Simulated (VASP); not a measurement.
CaF2, 3 atoms in the cell. Symmetry: P4/mmm, No. 123, tetragonal system. The conventional cell has a = 3.799 Å, b = 3.799 Å, c = 3.063 Å, α = 90.00°, β = 90.00°, γ = 90.00°. Within 3.2 Å of Ca (site symmetry 4/mmm) lie 8 F at 2.44 Å and 2 Ca at 3.06 Å. Within 3.2 Å of F (site symmetry mmm) lie 4 Ca at 2.44 Å and 6 F at 2.69 to 3.06 Å. 

| Item | Value |
| --- | --- |
| Program | VASP 6.6.1 |
| Task | single point |
| Functional | PBEsol |
| Potentials or basis | VASP PAW PBE potentials, release 64 (Ca_sv, F) |
| Cutoff | 600 eV |
| k mesh | 7 × 7 × 9 |
| Occupations | fermi-dirac, width 0.05 eV |
| Spin | no spin polarisation |
| Dipole correction | no |
| Further INCAR settings | ALGO = Normal; EDIFF = 1e-06; NBANDS = 19 |

Potentials or basis: VASP PAW PBE potentials, release 64 (Ca_sv, F).

Launch:

```sh
$ cat potpaw_PBE.64/Ca_sv/POTCAR potpaw_PBE.64/F/POTCAR > POTCAR
$ mpirun -np 1 vasp_std > vasp.out
```

Hardware: 1 thread of AMD EPYC 9R45 96-Core Processor (Zen 5) (shared host).

Question: Estimate the wall time of this run.

Answer: It took 23 s on 1 thread of AMD EPYC 9R45 96-Core Processor (Zen 5) (shared host), peak memory 0.15 GiB. Counts: scf iterations 13, k points 50.
